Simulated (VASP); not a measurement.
# SmAgTe2 (P6mm) in VASP: further runs

SmAgTe2 is run at these levels: PBE; tasks: single point.

All numbers are computed with VASP 6.6.1; they aren't measurements. Logs are shortened: lines on timing, memory, paths and dates and some standing lists are left out, and cuts for length are marked.

### Step 1. The cell of the first run

The structure is hexagonal, space group P6mm (No. 183). Conventional cell: a = 5.461 Å, b = 5.461 Å, c = 6.009 Å, α = 90.00°, β = 90.00°, γ = 120.00°. Within 3.9 Å of Sm (site symmetry 6mm) lie 2 Ag at 2.99 to 3.02 Å and 6 Te at 3.25 Å. Within 3.9 Å of Ag (site symmetry 6mm) lie 2 Sm at 2.99 to 3.02 Å and 6 Te at 3.84 Å. Te (site symmetry 3m) has 3 Te at 3.15 Å and 3 Sm at 3.25 Å and 3 Ag at 3.84 Å within 4.1 Å.

The cell was generated, and may not be a known phase.

### Step 2. Single point, PBE

File INCAR:

```
SYSTEM = SmAgTe2
PREC = Accurate ; ENCUT = 690
EDIFF = 1E-6 ; ISMEAR = 0
SIGMA = 0.1 ; LREAL = .False.
LASPH = .True. ; NELM = 300
ALGO = All ; ISIF = 2
LWAVE = .False. ; LCHARG = .False.
GGA = PE ; NBANDS = 28
GGA_COMPAT = .False. ; LMAXMIX = 6
ISEARCH = 1 ; KPAR = 4
```

File KPOINTS:

```
Automatic mesh
0
Gamma
  12 12 8
  0 0 0
```

File POSCAR:

```
SmAgTe2
1.0
    5.4610090407      0.0000000000      0.0000000000
   -2.7305045203      4.7293725595      0.0000000000
    0.0000000000      0.0000000000      6.0093662483
Sm Ag Te
1 1 2
Direct
    0.0000000000      0.0000000000      0.3880769434
    0.0000000000      0.0000000000      0.8855797454
    0.3333333333      0.6666666667      0.5212393157
    0.6666666667      0.3333333333      0.5212393157
```

Potentials or basis: VASP PAW PBE potentials, release 64 (Sm, Ag, Te).

Run with:

```bash
$ cat potpaw_PBE.64/Sm/POTCAR potpaw_PBE.64/Ag/POTCAR potpaw_PBE.64/Te/POTCAR > POTCAR
$ mpirun -np 4 vasp_std > vasp.out
```

OUTCAR:

```text
SYSTEM = SmAgTe2
   PREC = Accurate
   ENCUT = 690
   EDIFF = 1E-6
   ISMEAR = 0
   LREAL = .False.
   LASPH = .True.
   NELM = 300
   ISIF = 2
   GGA = PE

 ion  position               nearest neighbor table
   1  0.000  0.000  0.388-   2 2.99   2 3.02   4 3.25   3 3.25   3 3.25   4 3.25   4 3.25   3 3.25

   2  0.000  0.000  0.886-   1 2.99   1 3.02
   3  0.333  0.667  0.521-   4 3.15   4 3.15   4 3.15   1 3.25   1 3.25   1 3.25
   4  0.667  0.333  0.521-   3 3.15   3 3.15   3 3.15   1 3.25   1 3.25   1 3.25

  LATTYP: Found a hexagonal cell.
 ALAT       =     5.4610090407
 C/A-ratio  =     1.1004131660

  Lattice vectors:

 A1 = (   5.4610090407,   0.0000000000,   0.0000000000)
 A2 = (  -2.7305045203,   4.7293725595,   0.0000000000)
 A3 = (   0.0000000000,   0.0000000000,   6.0093662483)

Analysis of symmetry for initial positions (statically):
=====================================================================
 Subroutine PRICEL returns:
 Original cell was already a primitive cell.

 Routine SETGRP: Setting up the symmetry group for a
 hexagonal supercell.

 Subroutine GETGRP returns: Found 12 space group operations
 (whereof 12 operations were pure point group operations)
 out of a pool of 24 trial point group operations.

The static configuration has the point symmetry C_6v.

Analysis of symmetry for dynamics (positions and initial velocities):
=====================================================================
 Subroutine PRICEL returns:
 Original cell was already a primitive cell.

 Routine SETGRP: Setting up the symmetry group for a
 hexagonal supercell.

 Subroutine GETGRP returns: Found 12 space group operations
 (whereof 12 operations were pure point group operations)
 out of a pool of 24 trial point group operations.

The dynamic configuration has the point symmetry C_6v.

 Subroutine INISYM returns: Found 12 space group operations
 (whereof 12 operations are pure point group operations),
 and found     1 'primitive' translations

----------------------------------------------------------------------------------------

                                     Primitive cell

  volume of cell :     155.2048

  direct lattice vectors                    reciprocal lattice vectors
     5.461009041  0.000000000  0.000000000     0.183116342  0.105722269  0.000000000
    -2.730504520  4.729372559  0.000000000     0.000000000  0.211444539  0.000000000
     0.000000000  0.000000000  6.009366248     0.000000000  0.000000000  0.166406899

  length of vectors
     5.461009041  5.461009041  6.009366248     0.211444539  0.211444539  0.166406899

  position of ions in fractional coordinates (direct lattice)
     0.000000000  0.000000000  0.388076943
     0.000000000  0.000000000  0.885579745
     0.333333333  0.666666667  0.521239316
     0.666666667  0.333333333  0.521239316

  ion indices of the primitive-cell ions
   primitive index   ion index
                 1           1
                 2           2
                 3           3
                 4           4

----------------------------------------------------------------------------------------

 KPOINTS: Automatic mesh

Automatic generation of k-mesh.
 Grid dimensions read from file:
 generate k-points for:   12   12    8

 Generating k-lattice:

  Cartesian coordinates                     Fractional coordinates (reciprocal lattice)
     0.015259695  0.008810189  0.000000000     0.083333333  0.000000000  0.000000000
     0.000000000  0.017620378  0.000000000     0.000000000  0.083333333  0.000000000
     0.000000000  0.000000000  0.020800862     0.000000000  0.000000000  0.125000000

  Length of vectors
     0.017620378  0.017620378  0.020800862

  Shift w.r.t. Gamma in fractional coordinates (k-lattice)
     0.000000000  0.000000000  0.000000000

 Subroutine IBZKPT returns following result:
 ===========================================

 Found     95 irreducible k-points:

 Following reciprocal coordinates:
            Coordinates               Weight
  0.000000  0.000000  0.000000      1.000000
  0.083333  0.000000  0.000000      6.000000
  0.166667 -0.000000  0.000000      6.000000
  0.250000 -0.000000  0.000000      6.000000
  0.333333 -0.000000  0.000000      6.000000
  0.416667 -0.000000  0.000000      6.000000
[... 16 lines left out ...]
  0.250000 -0.000000  0.125000     12.000000
  0.333333 -0.000000  0.125000     12.000000
 [... further k-points ...]
   k-points           NKPTS =     95   k-points in BZ     NKDIM =     95   number of bands    NBANDS=     28
   number of dos      NEDOS =    301   number of ions     NIONS =      4
   total plane-waves  NPLWV = 124416
   dimension x,y,z NGX =    48 NGY =   48 NGZ =   54
   dimension x,y,z NGXF=    96 NGYF=   96 NGZF=  108
   ions per type =               1   1   2
   NGX,Y,Z   is equivalent  to a cutoff of  14.61, 14.61, 14.94 a.u.
   NGXF,Y,Z  is equivalent  to a cutoff of  29.22, 29.22, 29.88 a.u.
 SYSTEM =  SmAgTe2
   PREC   = accura    normal or accurate (medium, high low for compatibility)
   ISTART =      0    job   : 0-new  1-cont  2-samecut
   ICHARG =      2    charge: 1-file 2-atom 10-const
   ISPIN  =      1    spin polarized calculation?
   LNONCOLLINEAR =      F non collinear calculations
   LSORBIT =      F    spin-orbit coupling
   LASPH  =      T    aspherical Exc in radial PAW
   ENCUT  =  690.0 eV  50.71 Ry    7.12 a.u.  11.70 11.70 12.87*2*pi/ulx,y,z
   NELM   =    300;   NELMIN=  2; NELMDL= -5     # of ELM steps
   EDIFF  = 0.1E-05   stopping-criterion for ELM
   LREAL  =      F    real-space projection
   EDIFFG = 0.1E-04   stopping-criterion for IOM
   NSW    =      0    number of steps for IOM
   IBRION =     -1    ionic relax: 0-MD 1-quasi-New 2-CG
   NFREE  =      0    steps in history (QN), initial steepest desc. (CG)
   ISIF   =      2    stress and relaxation
   ISYM   =      2    0-nonsym 1-usesym 2-fastsym
   POTIM  = 0.5000    time-step for ionic-motion
   TEBEG  =    0.0;   TEEND  =   0.0 temperature during run
   PSTRESS=    0.0 pullay stress
   NELECT =      39.0000    total number of electrons
   NUPDOWN=      -1.0000    fix difference up-down
   EMIN   =  10.00;   EMAX   =-10.00  energy-range for DOS
   EFERMI =   0.00;   METHOD = LEGACY
   ISMEAR =     0;   SIGMA  =   0.10  broadening in eV -4-tet -1-fermi 0-gaus
   EFERMI_NEDOS =   21; number of points for ismear=-14 and -15
   IALGO  =     58    algorithm
   IMIX   =      4    mixing-type and parameters
     AMIX     =   0.40;   BMIX     =  1.00
     AMIX_MAG =   1.60;   BMIX_MAG =  1.00
  volume/ion in A,a.u.               =      38.80       261.84
  Fermi-wavevector in a.u.,A,eV,Ry     =   1.033066  1.952211 14.520478  1.067225
  Thomas-Fermi vector in A             =   2.167294
   LORBIT       =      0    0 simple, 1 ext, 2 COOP (PROOUT), +10 PAW based schemes
   GGA     = PE    functional components
   LHFCALC =     F    Hartree Fock is set to
   AEXX    =    0.0000 exact exchange contribution
   IVDW    =     0    specifies the selected vdW correction
   LEPSILON=     F    determine dielectric tensor
   LRPA    =     F    only Hartree local field effects (RPA)
 non-spin polarized calculation
 Gauss-broadening in eV      SIGMA  =   0.10
  energy-cutoff  :      690.00
  volume of cell :      155.20
 maximum number of plane-waves:      6423
 NGX is ok and might be reduce to    48

 number of electron      38.9999996 magnetization

 Free energy of the ion-electron system (eV)
  ---------------------------------------------------
  ext. energy  EPLUGINS =         0.00000000
  ---------------------------------------------------
  free energy    TOTEN  =       -13.80839286 eV

  energy without entropy =      -13.68701679  energy(sigma->0) =      -13.74770483

 E-fermi :   2.8131     XC(G=0):  -8.2311

 val. band max:        2.8135936730   @ k =   0.0833   0.0833   0.0000
 cond. band min:       2.8140230384   @ k =   0.3333   0.3333   0.3750
 fundamental gap:      0.0004293654
 Fermi energy:         2.8130634992

 k-point     1 :       0.0000    0.0000    0.0000
  band No.  band energies     occupation
      1     -36.7531      2.00000
      2     -16.5550      2.00000
      3     -16.4601      2.00000
      4     -16.4601      2.00000
      5      -9.1566      2.00000
      6      -6.0480      2.00000
[... 20 lines left out ...]
     27       6.3829      0.00000
     28       6.9331      0.00000

 k-point     2 :       0.0833    0.0000    0.0000
  band No.  band energies     occupation
      1     -36.7531      2.00000
      2     -16.5548      2.00000
      3     -16.4632      2.00000
      4     -16.4606      2.00000
      5      -9.1160      2.00000
      6      -6.1413      2.00000
[... 20 lines left out ...]
     27       6.3333      0.00000
     28       7.1754      0.00000

 k-point     3 :       0.1667   -0.0000    0.0000
  band No.  band energies     occupation
      1     -36.7530      2.00000
      2     -16.5541      2.00000
      3     -16.4719      2.00000
      4     -16.4621      2.00000
      5      -8.9978      2.00000
      6      -6.3855      2.00000
[... 20 lines left out ...]
     27       6.2909      0.00000
     28       6.4600      0.00000

 k-point     4 :       0.2500   -0.0000    0.0000
  band No.  band energies     occupation
      1     -36.7529      2.00000
      2     -16.5531      2.00000
      3     -16.4838      2.00000
      4     -16.4642      2.00000
      5      -8.8125      2.00000
      6      -6.7101      2.00000
[... 578 lines left out ...]
     27       6.4441      0.00000
     28       6.2470      0.00000

 k-point    23 :       0.2500   -0.0000    0.1250
  band No.  band energies     occupation
      1     -36.7528      2.00000
      2     -16.5566      2.00000
      3     -16.4839      2.00000
      4     -16.4643      2.00000
      5      -8.8109      2.00000
      6      -6.7090      2.00000
[... 20 lines left out ...]
     27       6.0065      0.00000
     28       6.2131      0.00000

 k-point    24 :       0.3333   -0.0000    0.1250
  band No.  band energies     occupation
      1     -36.7527      2.00000
      2     -16.5553      2.00000
      3     -16.4958      2.00000
      4     -16.4664      2.00000
      5      -8.5775      2.00000
      6      -7.0536      2.00000
[... 20 lines left out ...]
     27       5.9294      0.00000
     28       5.9950      0.00000

 [... further k-points ...]

------------------------ aborting loop because EDIFF is reached ----------------------------------------

  FORCE on cell =-STRESS in cart. coord.  units (eV):
  Direction    XX          YY          ZZ          XY          YZ          ZX
  --------------------------------------------------------------------------------------
  -------------------------------------------------------------------------------------
  Total       -0.2978061     -0.2978061      0.3800671     -0.0000000      0.0000000      0.0000000
  in kB       -3.0742495     -3.0742495      3.9234285     -0.0000000      0.0000000      0.0000000
  external PRESSURE =      -0.7416902 kB  Pullay stress =       0.0000000 kB

 VOLUME and BASIS-vectors are now :
 -----------------------------------------------------------------------------
  energy-cutoff  :      690.00
  volume of cell :      155.20
      direct lattice vectors                 reciprocal lattice vectors
     5.461009041  0.000000000  0.000000000     0.183116342  0.105722269  0.000000000
    -2.730504520  4.729372559  0.000000000     0.000000000  0.211444539  0.000000000
     0.000000000  0.000000000  6.009366248     0.000000000  0.000000000  0.166406899

 POSITION                                       TOTAL-FORCE (eV/Angst)
 -----------------------------------------------------------------------------------
      0.00000      0.00000      2.33210        -0.000000     -0.000000     -0.126416
      0.00000      0.00000      5.32177        -0.000000     -0.000000     -0.137248
     -0.00000      3.15292      3.13232         0.000000     -0.000000      0.131832
      2.73050      1.57646      3.13232        -0.000000      0.000000      0.131832
 -----------------------------------------------------------------------------------
    total drift:                               -0.000000     -0.000000     -0.007053

  FREE ENERGIE OF THE ION-ELECTRON SYSTEM (eV)
  ---------------------------------------------------
  free  energy   TOTEN  =       -13.8083928631 eV

  energy  without entropy=      -13.6870603788  energy(sigma->0) =      -13.74772662
```

It took 15 min on 4 MPI ranks of Intel Xeon Platinum 8375C at 2.90GHz (Ice Lake), shared host; peak memory 1.4 GiB.

Results:

* Free energy: -13.8084 eV
* Pressure: -0.1 GPa
* Largest force: 0.137 eV/Å
* Band gap on the k mesh: zero (an odd number of electrons rules out a gap without spin polarisation)

Forces on the atoms (eV/Å):
```
Sm   0.000  0.000 -0.126
Ag   0.000  0.000 -0.137
Te   0.000  0.000  0.132
Te   0.000  0.000  0.132
```

Levels at points of the mesh, in eV from the Fermi level:
```tsv
k point	band 16	band 17	band 18	band 19	band 20	band 21	band 22	band 23	band 24	band 25
(0.00, 0.00, 0.00)	-0.33	-0.33	-0.22	-0.17	-0.02	-0.02	0.14	0.14	0.20	0.45
(0.50, 0.00, 0.00)	-0.40	-0.39	-0.19	-0.15	0.02	0.13	0.18	0.21	0.28	0.83
(0.00, 0.00, 0.50)	-0.48	-0.26	-0.24	-0.02	-0.02	0.20	0.21	0.21	0.36	0.62
(0.50, 0.00, 0.50)	-0.39	-0.25	-0.19	-0.01	0.18	0.20	0.20	0.27	0.46	0.83
```

Caveat: spin-orbit coupling is left out, which moves the levels of the heavy elements; an odd number of electrons without spin polarisation forces a metal; a magnetic or distorted state may lie lower; semilocal functionals describe open f shells poorly, which spoils levels, moments and volumes.

(Part 1 of 2 ends here.)
